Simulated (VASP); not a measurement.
A run of VASP 6.6.1:

The input INCAR:

```
SYSTEM = Li
PREC = Accurate
ENCUT = 750
EDIFF = 1E-6
ISMEAR = 0
SIGMA = 0.05
LREAL = .FALSE.
LASPH = .TRUE.
NELM = 120
ALGO = Normal
ISIF = 2
LWAVE = .FALSE.
LCHARG = .TRUE.
GGA = PS
LELF = .TRUE.
LVHAR = .TRUE.
NBANDS = 8
GGA_COMPAT = .FALSE.
```

KPOINTS

```
regular mesh
0
G
  18 18 18
  0 0 0
```

The input POSCAR:

```
Li
1.0
    0.0000000000      2.1984770787      2.1984770787
    2.1984770787      0.0000000000      2.1984770787
    2.1984770787      2.1984770787      0.0000000000
Li
1
Direct
    0.0000000000      0.0000000000      0.0000000000
```

Potentials or basis: VASP PAW PBE potentials, release 64 (Li_sv).

The run is started by

```sh
$ cat potpaw_PBE.64/Li_sv/POTCAR > POTCAR
$ mpirun -np 1 vasp_std > vasp.out
```

Hardware: 1 thread of Intel Xeon 8481C, with other jobs on the host.

Question: Estimate the wall time of this run.

Answer: Run time: 28 s on 1 thread of Intel Xeon 8481C, with other jobs on the host, peak memory 0.18 GiB. Counts: scf iterations 9, k points 195.
